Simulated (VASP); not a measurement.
# V2ZnN4 (Fd-3m) in VASP: single point with r2SCAN

Aim: the single point of V2ZnN4 with r2SCAN.

Everything below comes from runs of VASP 6.6.1. Logs are shortened: lines on timing, memory, paths and dates and some standing lists are left out, and cuts for length are marked.

### Step 1. The cell of the first run

The structure is cubic, space group Fd-3m (No. 227). The conventional cell has a = 8.093 Å, b = 8.093 Å, c = 8.093 Å, α = 90.00°, β = 90.00°, γ = 90.00°. Zn (site symmetry -43m) has 4 N at 1.95 Å within 2.6 Å. V (site symmetry -3m) has 6 N at 1.92 Å within 2.5 Å. N (site symmetry 3m) has 3 V at 1.92 Å and 1 Zn at 1.95 Å and 3 N at 2.54 Å within 2.6 Å.

### Step 2. Single point, r2SCAN

Input file POSCAR:

```
V2ZnN4
1.0
    0.0000000000      4.0467056700      4.0467056700
    4.0467056700      0.0000000000      4.0467056700
    4.0467056700      4.0467056700      0.0000000000
Zn V N
2 4 8
Direct
    0.1250000000      0.1250000000      0.1250000000
    0.8750000000      0.8750000000      0.8750000000
    0.5000000000      0.5000000000      0.5000000000
    0.0000000000      0.5000000000      0.5000000000
    0.5000000000      0.5000000000      0.0000000000
    0.5000000000      0.0000000000      0.5000000000
    0.2639000000      0.2639000000      0.2639000000
    0.2917000000      0.7361000000      0.7361000000
    0.2639000000      0.2639000000      0.7083000000
    0.7361000000      0.2917000000      0.7361000000
    0.7083000000      0.2639000000      0.2639000000
    0.7361000000      0.7361000000      0.7361000000
    0.2639000000      0.7083000000      0.2639000000
    0.7361000000      0.7361000000      0.2917000000
```

Input file INCAR.step1:

```
SYSTEM = V2ZnN4
  PREC = Accurate
  ENCUT = 520
  ISMEAR = -1
  SIGMA = 0.0889
  LREAL = .FALSE.
  LASPH = .TRUE.
  NELM = 100
  NBANDS = 71
  GGA = PE
  ALGO = Normal
  EDIFF = 1E-4
  LWAVE = .TRUE.
  LCHARG = .FALSE.
```

Input file INCAR.step2:

```
SYSTEM = V2ZnN4
  PREC = Accurate
  ENCUT = 520
  EDIFF = 1E-6
  ISMEAR = -1
  SIGMA = 0.0889
  LREAL = .FALSE.
  LASPH = .TRUE.
  NELM = 100
  ALGO = Normal
  ISIF = 2
  LWAVE = .FALSE.
  LCHARG = .TRUE.
  METAGGA = R2SCAN
  LMIXTAU = .TRUE.
  LELF = .TRUE.
  LVHAR = .TRUE.
  NBANDS = 71
  ISTART = 1
```

Input file KPOINTS:

```
regular mesh
0
G
  7 7 7
  0 0 0
```

Potentials or basis: VASP PAW PBE potentials, release 64 (Zn, V_sv, N).

Run with:

```console
$ cat potpaw_PBE.64/Zn/POTCAR potpaw_PBE.64/V_sv/POTCAR potpaw_PBE.64/N/POTCAR > POTCAR
$ cp INCAR.step1 INCAR
$ mpirun -np 1 vasp_std > vasp.out
$ cp INCAR.step2 INCAR
$ mpirun -np 1 vasp_std > vasp.out
```

OUTCAR:

```text
SYSTEM = V2ZnN4
   PREC = Accurate
   ENCUT = 520
   EDIFF = 1E-6
   ISMEAR = -1
   LREAL = .FALSE.
   LASPH = .TRUE.
   NELM = 100
   ISIF = 2
   METAGGA = R2SCAN
   ISTART = 1

 ion  position               nearest neighbor table
   1  0.125  0.125  0.125-   9 1.95  11 1.95  13 1.95   7 1.95
   2  0.875  0.875  0.875-   8 1.95  10 1.95  14 1.95  12 1.95
   3  0.500  0.500  0.500-   8 1.92   9 1.92  10 1.92  11 1.92  13 1.92  14 1.92   4 2.86   5 2.86
                             6 2.86   5 2.86   6 2.86   4 2.86
   4  0.000  0.500  0.500-   7 1.92   9 1.92  10 1.92  12 1.92  13 1.92  14 1.92   3 2.86   5 2.86
                             6 2.86   3 2.86   5 2.86   6 2.86
   5  0.500  0.500  0.000-   7 1.92   8 1.92  10 1.92  11 1.92  12 1.92  13 1.92   3 2.86   3 2.86
                             4 2.86   6 2.86   6 2.86   4 2.86
   6  0.500  0.000  0.500-   7 1.92   8 1.92   9 1.92  11 1.92  12 1.92  14 1.92   3 2.86   5 2.86
                             3 2.86   4 2.86   5 2.86   4 2.86
   7  0.264  0.264  0.264-   4 1.92   5 1.92   6 1.92   1 1.95
   8  0.292  0.736  0.736-   3 1.92   5 1.92   6 1.92   2 1.95
   9  0.264  0.264  0.708-   3 1.92   4 1.92   6 1.92   1 1.95
  10  0.736  0.292  0.736-   3 1.92   4 1.92   5 1.92   2 1.95
  11  0.708  0.264  0.264-   3 1.92   5 1.92   6 1.92   1 1.95
  12  0.736  0.736  0.736-   4 1.92   5 1.92   6 1.92   2 1.95
  13  0.264  0.708  0.264-   3 1.92   4 1.92   5 1.92   1 1.95
  14  0.736  0.736  0.292-   3 1.92   4 1.92   6 1.92   2 1.95

  LATTYP: Found a face centered cubic cell.
 ALAT       =     8.0934113400

  Lattice vectors:

 A1 = (   0.0000000000,   4.0467056700,   4.0467056700)
 A2 = (   4.0467056700,   0.0000000000,   4.0467056700)
 A3 = (   4.0467056700,   4.0467056700,   0.0000000000)

Analysis of symmetry for initial positions (statically):
=====================================================================
 Subroutine PRICEL returns:
 Original cell was already a primitive cell.

 Routine SETGRP: Setting up the symmetry group for a
 face centered cubic supercell.

 Subroutine GETGRP returns: Found 48 space group operations
 (whereof 12 operations were pure point group operations)
 out of a pool of 48 trial point group operations.

The static configuration has the point symmetry D_3d.
 The point group associated with its full space group is O_h .

Analysis of symmetry for dynamics (positions and initial velocities):
=====================================================================
 Subroutine PRICEL returns:
 Original cell was already a primitive cell.

 Routine SETGRP: Setting up the symmetry group for a
 face centered cubic supercell.

 Subroutine GETGRP returns: Found 48 space group operations
 (whereof 12 operations were pure point group operations)
 out of a pool of 48 trial point group operations.

The dynamic configuration has the point symmetry D_3d.
 The point group associated with its full space group is O_h .

 Subroutine INISYM returns: Found 48 space group operations
 (whereof 12 operations are pure point group operations),
 and found     1 'primitive' translations

----------------------------------------------------------------------------------------

                                     Primitive cell

  volume of cell :     132.5363

  direct lattice vectors                    reciprocal lattice vectors
     0.000000000  4.046705670  4.046705670    -0.123557293  0.123557293  0.123557293
     4.046705670  0.000000000  4.046705670     0.123557293 -0.123557293  0.123557293
     4.046705670  4.046705670  0.000000000     0.123557293  0.123557293 -0.123557293

  length of vectors
     5.722906041  5.722906041  5.722906041     0.214007510  0.214007510  0.214007510

  position of ions in fractional coordinates (direct lattice)
     0.125000000  0.125000000  0.125000000
     0.875000000  0.875000000  0.875000000
     0.500000000  0.500000000  0.500000000
     0.000000000  0.500000000  0.500000000
     0.500000000  0.500000000  0.000000000
     0.500000000  0.000000000  0.500000000
     0.263900000  0.263900000  0.263900000
     0.291700000  0.736100000  0.736100000
     0.263900000  0.263900000  0.708300000
     0.736100000  0.291700000  0.736100000
     0.708300000  0.263900000  0.263900000
     0.736100000  0.736100000  0.736100000
     0.263900000  0.708300000  0.263900000
     0.736100000  0.736100000  0.291700000

  ion indices of the primitive-cell ions
   primitive index   ion index
                 1           1
                 2           2
                 3           3
                 4           4
                 5           5
                 6           6
                 7           7
                 8           8
                 9           9
                10          10
                11          11
                12          12
                13          13
                14          14

----------------------------------------------------------------------------------------

 KPOINTS: regular mesh

Automatic generation of k-mesh.
 Grid dimensions read from file:
 generate k-points for:    7    7    7

 Generating k-lattice:

  Cartesian coordinates                     Fractional coordinates (reciprocal lattice)
    -0.017651042  0.017651042  0.017651042     0.142857143  0.000000000  0.000000000
     0.017651042 -0.017651042  0.017651042     0.000000000  0.142857143  0.000000000
     0.017651042  0.017651042 -0.017651042     0.000000000  0.000000000  0.142857143

  Length of vectors
     0.030572501  0.030572501  0.030572501

  Shift w.r.t. Gamma in fractional coordinates (k-lattice)
     0.000000000  0.000000000  0.000000000

 Subroutine IBZKPT returns following result:
 ===========================================

 Found     20 irreducible k-points:

 Following reciprocal coordinates:
            Coordinates               Weight
  0.000000  0.000000  0.000000      1.000000
  0.142857  0.000000  0.000000      8.000000
  0.285714  0.000000  0.000000      8.000000
  0.428571  0.000000  0.000000      8.000000
  0.142857  0.142857  0.000000      6.000000
  0.285714  0.142857  0.000000     24.000000
[... 12 lines left out ...]
 -0.428571  0.428571  0.142857     24.000000
 -0.285714  0.428571  0.142857     24.000000
   k-points           NKPTS =     20   k-points in BZ     NKDIM =     20   number of bands    NBANDS=     71
   number of dos      NEDOS =    301   number of ions     NIONS =     14
   total plane-waves  NPLWV = 110592
   dimension x,y,z NGX =    48 NGY =   48 NGZ =   48
   dimension x,y,z NGXF=    96 NGYF=   96 NGZF=   96
   ions per type =               2   4   8
   NGX,Y,Z   is equivalent  to a cutoff of  13.94, 13.94, 13.94 a.u.
   NGXF,Y,Z  is equivalent  to a cutoff of  27.89, 27.89, 27.89 a.u.
 SYSTEM =  V2ZnN4
   PREC   = accura    normal or accurate (medium, high low for compatibility)
   ISTART =      1    job   : 0-new  1-cont  2-samecut
   ICHARG =      0    charge: 1-file 2-atom 10-const
   ISPIN  =      1    spin polarized calculation?
   LNONCOLLINEAR =      F non collinear calculations
   LSORBIT =      F    spin-orbit coupling
   LASPH  =      T    aspherical Exc in radial PAW
   ENCUT  =  520.0 eV  38.22 Ry    6.18 a.u.  10.64 10.64 10.64*2*pi/ulx,y,z
   NELM   =    100;   NELMIN=  2; NELMDL=  0     # of ELM steps
   EDIFF  = 0.1E-05   stopping-criterion for ELM
   LREAL  =      F    real-space projection
[... 7 lines left out ...]
   TEBEG  =    0.0;   TEEND  =   0.0 temperature during run
   PSTRESS=    0.0 pullay stress
   NELECT =     116.0000    total number of electrons
   NUPDOWN=      -1.0000    fix difference up-down
   EMIN   =  10.00;   EMAX   =-10.00  energy-range for DOS
   EFERMI =   0.00;   METHOD = LEGACY
   ISMEAR =    -1;   SIGMA  =   0.09  broadening in eV -4-tet -1-fermi 0-gaus
   EFERMI_NEDOS =   21; number of points for ismear=-14 and -15
   IALGO  =     38    algorithm
   IMIX   =      4    mixing-type and parameters
     AMIX     =   0.40;   BMIX     =  1.00
     AMIX_MAG =   1.60;   BMIX_MAG =  1.00
  volume/ion in A,a.u.               =       9.47        63.89
  Fermi-wavevector in a.u.,A,eV,Ry     =   1.565967  2.959248 33.364913  2.452252
  Thomas-Fermi vector in A             =   2.668365
   LORBIT       =      0    0 simple, 1 ext, 2 COOP (PROOUT), +10 PAW based schemes
   METAGGA = R2SCAN    functional components
   LHFCALC =     F    Hartree Fock is set to
   AEXX    =    0.0000 exact exchange contribution
   IVDW    =     0    specifies the selected vdW correction
   LEPSILON=     F    determine dielectric tensor
   LRPA    =     F    only Hartree local field effects (RPA)
 non-spin polarized calculation
  energy-cutoff  :      520.00
  volume of cell :      132.54
 maximum number of plane-waves:      3605
 NGX is ok and might be reduce to    48
   NGX = 21   NGY = 21   NGZ = 21

 number of electron     115.9999995 magnetization

 Free energy of the ion-electron system (eV)
  ---------------------------------------------------
  ext. energy  EPLUGINS =         0.00000000
  ---------------------------------------------------
  free energy    TOTEN  =      -155.94994581 eV

  energy without entropy =     -155.93109809  energy(sigma->0) =     -155.94052195

 E-fermi :   6.6952     XC(G=0): -13.3222

 val. band max:        6.4861157495   @ k =   0.1429   0.1429   0.0000
 cond. band min:       6.7448544240   @ k =   0.1429   0.1429   0.0000
 fundamental gap:      0.2587386746
 Fermi energy:         6.6951673167

 k-point     1 :       0.0000    0.0000    0.0000
  band No.  band energies     occupation
      1     -61.1269      2.00000
      2     -61.0610      2.00000
      3     -61.0610      2.00000
      4     -61.0610      2.00000
      5     -34.3533      2.00000
      6     -33.9933      2.00000
[... 62 lines left out ...]
     69       8.8258      0.00000
     70       8.8258      0.00000
[... 1385 lines left out ...]
     69       9.2829      0.00000
     70       9.3944      0.00000
 [bands above 70 left out]

------------------------ aborting loop because EDIFF is reached ----------------------------------------

  FORCE on cell =-STRESS in cart. coord.  units (eV):
  Direction    XX          YY          ZZ          XY          YZ          ZX
  --------------------------------------------------------------------------------------
  -------------------------------------------------------------------------------------
  Total       16.1970299     16.1970299     16.1970299      0.0000000      0.0000000      0.0000000
  in kB      195.7992915    195.7992915    195.7992915      0.0000000      0.0000000      0.0000000
  external PRESSURE =     195.7992915 kB  Pullay stress =       0.0000000 kB

 VOLUME and BASIS-vectors are now :
 -----------------------------------------------------------------------------
  energy-cutoff  :      520.00
  volume of cell :      132.54
      direct lattice vectors                 reciprocal lattice vectors
     0.000000000  4.046705670  4.046705670    -0.123557293  0.123557293  0.123557293
     4.046705670  0.000000000  4.046705670     0.123557293 -0.123557293  0.123557293
     4.046705670  4.046705670  0.000000000     0.123557293  0.123557293 -0.123557293

 POSITION                                       TOTAL-FORCE (eV/Angst)
 -----------------------------------------------------------------------------------
      1.01168      1.01168      1.01168        -0.000000      0.000000      0.000000
      7.08173      7.08173      7.08173        -0.000000      0.000000     -0.000000
      4.04671      4.04671      4.04671        -0.000000      0.000000      0.000000
      4.04671      2.02335      2.02335        -0.000000      0.000000      0.000000
      2.02335      2.02335      4.04671        -0.000000      0.000000     -0.000000
      2.02335      4.04671      2.02335        -0.000000      0.000000      0.000000
      2.13585      2.13585      2.13585        -0.917900     -0.917900     -0.917900
      5.95756      4.15920      4.15920         0.917900     -0.917900     -0.917900
      3.93421      3.93421      2.13585         0.917900      0.917900     -0.917900
      4.15920      5.95756      4.15920        -0.917900      0.917900     -0.917900
      2.13585      3.93421      3.93421        -0.917900      0.917900      0.917900
      5.95756      5.95756      5.95756         0.917900      0.917900      0.917900
      3.93421      2.13585      3.93421         0.917900     -0.917900      0.917900
      4.15920      4.15920      5.95756        -0.917900     -0.917900      0.917900
 -----------------------------------------------------------------------------------
    total drift:                               -0.000000     -0.000000      0.000000

  FREE ENERGIE OF THE ION-ELECTRON SYSTEM (eV)
  ---------------------------------------------------
  free  energy   TOTEN  =      -155.9499458099 eV

  energy  without entropy=     -155.9310980903  energy(sigma->0) =     -155.94052195
```

It took 27 min on 1 thread of AMD EPYC 7R43 (Zen 3), shared host; peak memory 0.4 GiB.

What came out:

| Property | Result |
| --- | --- |
| Free energy | -155.9499 eV |
| Pressure | 19.6 GPa |
| Largest force | 1.590 eV/Å |
| Band gap on the k mesh | zero (bands 58 and 59 overlap by 0.22 eV) |

Forces on the atoms (eV/Å):
```
Zn   0.000  0.000  0.000
Zn   0.000  0.000  0.000
V    0.000  0.000  0.000
V    0.000  0.000  0.000
V    0.000  0.000  0.000
V    0.000  0.000  0.000
N   -0.918 -0.918 -0.918
N    0.918 -0.918 -0.918
N    0.918  0.918 -0.918
N   -0.918  0.918 -0.918
N   -0.918  0.918  0.918
N    0.918  0.918  0.918
N    0.918 -0.918  0.918
N   -0.918 -0.918  0.918
```

Caveat: the cell stands under pressure; the PAW data sets were made with another functional, which shifts forces and pressure a little; the run has no spin polarisation.
